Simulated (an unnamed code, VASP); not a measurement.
## Ag in VASP and in the unnamed code

File INCAR:

```
SYSTEM = Ag
PREC     = Accurate       ! precision mode
ENCUT    = 520            ! plane-wave cutoff, eV
EDIFF    = 1E-6           ! SCF threshold, eV
ISMEAR   = 0              ! smearing method
SIGMA    = 0.15           ! smearing width, eV
LREAL    = .FALSE.        ! projectors in reciprocal space
LASPH    = .TRUE.         ! aspherical terms in the spheres
NELM     = 80             ! most SCF steps
ALGO     = Fast           ! electronic algorithm
ISIF     = 2              ! what is computed and relaxed
LWAVE    = .FALSE.        ! write WAVECAR
LCHARG   = .TRUE.         ! write CHGCAR
GGA      = CA             ! functional
LELF     = .TRUE.         ! ELF
LVHAR    = .TRUE.       
NBANDS   = 54             ! bands
```

Contents of KPOINTS:

```
regular mesh
0
G
  10 10 10
  0 0 0
```

Contents of POSCAR:

```
Ag
1.0
   -3.3113080000     -3.3113080000      3.3113080000
   -3.3113080000      3.3113080000     -3.3113080000
    3.3113080000     -3.3113080000     -3.3113080000
Ag
8
Direct
    0.5784607234      0.5784607234      0.5784607234
    0.0000000000      0.5000000000      0.5000000000
    0.5000000000      0.0000000000      0.5000000000
    0.0000000000      0.0000000000      0.5000000000
    0.5000000000      0.5000000000      0.0000000000
    0.0000000000      0.5000000000      0.0000000000
    0.5000000000      0.0000000000      0.0000000000
    0.0000000000      0.0000000000      0.0000000000
```

Input for the unnamed code:

```yaml
crystal:
  lattice:
    - [-3.311308, -3.311308, 3.311308]
    - [-3.311308, 3.311308, -3.311308]
    - [3.311308, -3.311308, -3.311308]
  atoms:
    - { symbol: Ag, position: [0.5784607234, 0.5784607234, 0.5784607234] }
    - { symbol: Ag, position: [0.0, 0.5, 0.5] }
    - { symbol: Ag, position: [0.5, 0.0, 0.5] }
    - { symbol: Ag, position: [0.0, 0.0, 0.5] }
    - { symbol: Ag, position: [0.5, 0.5, 0.0] }
    - { symbol: Ag, position: [0.0, 0.5, 0.0] }
    - { symbol: Ag, position: [0.5, 0.0, 0.0] }
    - { symbol: Ag, position: [0.0, 0.0, 0.0] }
basis:
  ecutwfc: 420
kpoints:
  mp_grid: { grid: [10, 10, 10] }
hamiltonian:
  xc: lda
scf:
  occupations: { method: gaussian, width: 0.15 }
output:
  forces: true
  stress: true
  eigenvalues: true
```

Alike in both runs: task single point; functional LDA; k mesh 10 × 10 × 10; occupations gaussian, width 0.15 eV; no spin polarisation.

|  | VASP | unnamed code |
| --- | --- | --- |
| version | VASP 6.6.1 | unnamed code |
| potentials or method | VASP PAW LDA potentials, release 64 (Ag) | scalar-relativistic, plane waves, PAW |
| plane-wave cutoff (eV) | 520 | 420 |
| valence electrons in the cell | 88 | 152 |

|  | VASP | unnamed code | unnamed code less VASP |
| --- | --- | --- | --- |
| gap on the k mesh at the Fermi level (eV) | none | none | - |
| pressure (GPa) | -8.8 | -8.9 | -0.11 |
| traceless stress, the component that is largest in VASP (GPa) | 1.51 | 1.52 | +0.013 |
| rms of the force components (eV/Å) | 0.741 | 0.744 | +0.0033 |

LDA's correlation is that of Perdew and Zunger in VASP and of Perdew and Wang (1992) in the unnamed code. Atom by atom the forces differ by 0.004 eV/Å (rms over components). A gap of «none» marks a metal or a gap that the smearing closes. VASP's potentials hold 88 valence electrons a cell and the unnamed code's 152, so a difference there can come from the potentials and not from the codes.

Run times:

|  | VASP | unnamed code |
| --- | --- | --- |
| wall time | not given | 60 s |
| run on | 1 core | 2 threads |
| processor | Intel Xeon 8259CL | AMD EPYC 7R43 (Zen 3) |
| launch command | `mpirun -np 1 vasp_std > vasp.out` | `dft run input.yaml --threads 2 --pin off --max-ram 5120MiB --backend cpu --events-out ev --progress --plain --runs-dir out` |

Each time is that of a single run on a shared host, so it is rough. A time includes anything else that the run computed. The unnamed code was a development build. These times show the scale of the cost.
